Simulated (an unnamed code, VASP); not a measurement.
## Cs4I: VASP beside the unnamed code

Contents of INCAR:

```
SYSTEM = Cs4I
PREC     = Accurate       ! precision mode
ENCUT    = 600            ! plane-wave cutoff, eV
EDIFF    = 1E-6           ! SCF threshold, eV
ISMEAR   = 0              ! smearing method
SIGMA    = 0.1            ! smearing width, eV
LREAL    = .False.        ! projectors in reciprocal space
LASPH    = .True.         ! aspherical terms in the spheres
NELM     = 80             ! most SCF steps
ALGO     = Normal         ! electronic algorithm
ISIF     = 3              ! what is computed and relaxed
LWAVE    = .False.        ! write WAVECAR
LCHARG   = .False.        ! write CHGCAR
GGA      = PE             ! functional
IBRION   = 2              ! ionic algorithm
NSW      = 100            ! ionic steps
EDIFFG   = -0.01          ! ionic threshold
```

Contents of KPOINTS:

```
Automatic mesh
0
Gamma
  6 6 6
  0 0 0
```

File POSCAR:

```
Cs4I
1.0
    7.8339818000      0.0000000000      0.0000000000
    0.0000000000      7.8339818000      0.0000000000
    0.0000000000      0.0000000000      7.8339818000
Cs I
4 1
Direct
    0.5000000000      0.5000000000      0.5000000000
    0.5000000000      0.0000000000      0.0000000000
    0.0000000000      0.5000000000      0.0000000000
    0.0000000000      0.0000000000      0.5000000000
    0.0000000000      0.0000000000      0.0000000000
```

Input for the unnamed code:

```yaml
crystal:
  lattice:
    - [7.8339818, 0.0, 0.0]
    - [0.0, 7.8339818, 0.0]
    - [0.0, 0.0, 7.8339818]
  atoms:
    - { symbol: Cs, position: [0.5, 0.5, 0.5] }
    - { symbol: Cs, position: [0.5, 0.0, 0.0] }
    - { symbol: Cs, position: [0.0, 0.5, 0.0] }
    - { symbol: Cs, position: [0.0, 0.0, 0.5] }
    - { symbol: I, position: [0.0, 0.0, 0.0] }
basis:
  ecutwfc: 420
kpoints:
  mp_grid: { grid: [6, 6, 6] }
hamiltonian:
  xc: pbe
scf:
  occupations: { method: gaussian, width: 0.1 }
output:
  forces: true
  stress: true
  eigenvalues: true
  write_density: true
  write_potential: true
  elf: true
  volumetric_format: npy
relax:
  adjacent_minimum: "off"
  f_tol: 0.01
  max_steps: 80
  cell: { stress_tol: 0.05 }
```

Alike in both runs: task relaxation of cell and atoms; functional PBE; k mesh 6 × 6 × 6; occupations gaussian, width 0.1 eV; no spin polarisation.

|  | VASP | unnamed code |
| --- | --- | --- |
| version | VASP 6.6.1 | unnamed code |
| potentials or method | VASP PAW PBE potentials, release 64 (Cs_sv, I) | scalar-relativistic, plane waves, PAW |
| plane-wave cutoff (eV) | 600 | 420 |
| valence electrons in the cell | 43 | 53 |

```tsv
	VASP	unnamed code	unnamed code less VASP
gap on the k mesh at the Fermi level, each at its own relaxed structure (eV)	none	none	-
relaxed volume (Å³/atom)	96.16	96.16	0.000
relaxed length of the cell vector where the two differ most in proportion (Å)	7.834	7.834	0.0000
```

A gap of «none» marks a metal or a gap that the smearing closes. VASP's potentials hold 43 valence electrons a cell and the unnamed code's 53, so a difference there can come from the potentials and not from the codes.

Spin-orbit coupling is off throughout. Noted on VASP's run: the relaxation stopped at its first step, so nothing moved.

Cost of the runs:

- unnamed code: 57 s of wall time on 1 thread of an Intel Xeon Platinum 8375C (Ice Lake), started by `dft run input.yaml --threads 1 --pin off --max-ram 3072MiB --backend cpu --events-out ev --progress --plain --runs-dir out`.

Each run was timed once on a host shared with other jobs, which can slow it. The unnamed code's time covers its whole relaxation, of 2 steps. The unnamed code was a development build. These times show the scale of the cost.
